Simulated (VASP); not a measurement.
Here is a VASP 6.6.1 calculation.

The input INCAR:

```
PREC     = Accurate       # precision mode
ENCUT    = 500            # plane-wave cutoff, eV
EDIFF    = 1E-6           # SCF threshold, eV
ISMEAR   = 0              # smearing method
SIGMA    = 0.05           # smearing width, eV
LREAL    = False          # projectors in reciprocal space
LASPH    = True           # aspherical terms in the spheres
NELM     = 200            # most SCF steps
ALGO     = Normal         # electronic algorithm
ISIF     = 2              # what is computed and relaxed
LWAVE    = False          # write WAVECAR
LCHARG   = False          # write CHGCAR
ISPIN    = 2              # spin polarisation
MAGMOM   = 6 0 0          # initial moments
LORBIT   = 11             # projections on sites
LMAXMIX  = 6              # l up to which the mixer works
LDAU     = True           # DFT+U
LDAUTYPE = 2            
LDAUL    = 3 -1           # shell
LDAUU    = 4 0            # U, eV
LDAUJ    = 0 0          
LDAUPRINT= 1            
GGA      = PE             # functional
NBANDS   = 26             # bands
GGA_COMPAT= False
```

Contents of KPOINTS:

```
Automatic mesh
0
Gamma
  4 4 2
```

POSCAR

```
CmTe2
1.0
    4.7513782777      0.0000000000      0.0000000000
   -2.3756891389      4.1148142915      0.0000000000
    0.0000000000      0.0000000000      7.6649592971
Cm Te
1 2
Direct
    0.0000000000      0.0000000000      0.0000000000
    0.3333333333      0.6666666667      0.2520000000
    0.6666666667      0.3333333333      0.7480000000
```

Potentials or basis: VASP PAW PBE potentials, release 64 (Cm, Te).

Command:

```bash
$ cat potpaw_PBE.64/Cm/POTCAR potpaw_PBE.64/Te/POTCAR > POTCAR
$ mpirun -np 1 vasp_std > vasp.out
```

(1) What does it give for the largest force?

(2) Predict the site moments.

(3) Predict the net moment.

(4) Predict the pressure.

## Answers

(1) 1.041 eV/Å.

(2) Cm -1.01; Te -0.06 μB.

(3) -1.28 μB per cell.

(4) -5.0 GPa.

Caveat: the k points lie up to 0.41 Å⁻¹ apart; the magnetic or orbital state may not be the lowest; this functional lacks dispersion, which binds layers or chains, so the pressure and a relaxed spacing across them are unreliable; the U is typed as a test and isn't derived for this compound; forces of over 1 eV/Å act on the atoms, so gaps and moduli don't describe the material at rest.

Timing: the PBE+U single point behind this (3 atoms in its input) took 7.2 min (wall time) on one MPI rank of Intel Xeon 8259CL. The host was shared with other jobs.
